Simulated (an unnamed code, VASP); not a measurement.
# CuAu: VASP beside the unnamed code

```xyz
2
Lattice="2.8000 0.0000 0.0000 0.0000 2.8000 0.0000 0.0000 0.0000 3.6700" Properties=species:S:1:pos:R:3 pbc="T T T"
Cu    1.4000    1.4000    1.8350
Au   -0.1500    0.0000    0.0000
```

Alike in both runs: task single point; functional PBEsol; k mesh 18 × 18 × 14; occupations gaussian, width 0.15 eV; no spin polarisation.

```csv
,VASP,unnamed code
version,VASP 6.6.1,unnamed code
potentials or method,"VASP PAW PBE potentials, release 64 (Cu, Au)","scalar-relativistic, plane waves, PAW"
plane-wave cutoff (eV),600,420
valence electrons in the cell,22,38
```

|  | VASP | unnamed code | unnamed code less VASP |
| --- | --- | --- | --- |
| gap on the k mesh at the Fermi level (eV) | none | none | - |
| pressure (GPa) | -0.9 | -0.9 | -0.06 |
| traceless stress, the component that is largest in VASP (GPa) | -0.79 | -0.77 | +0.021 |
| rms of the force components (eV/Å) | 0.295 | 0.295 | -0.0004 |

VASP's potentials were made for PBE, not for PBEsol. Atom by atom the forces differ by 0.000 eV/Å (rms over components). A gap of «none» marks a metal or a gap that the smearing closes. The functional is the same, so the differences come from potentials, cutoffs and numerics. VASP's potentials hold 22 valence electrons a cell and the unnamed code's 38, so a difference there can come from the potentials and not from the codes.

Neither program's run includes spin-orbit coupling.

Cost of the runs:

|  | VASP | unnamed code |
| --- | --- | --- |
| wall time | not given | 64 s |
| run on | 1 core | 1 thread |
| processor | virtual AMD Turin | Arm Neoverse V1 |
| launch command | `mpirun -np 1 vasp_std > vasp.out` | `dft run input.yaml --threads 1 --pin off --max-ram 2560MiB --backend cpu --events-out ev --progress --plain --runs-dir out` |

Each time is that of a single run on a host shared with other jobs, which can slow it. A time includes anything else that the run computed. The unnamed code was a development build. These times show the scale of the cost.
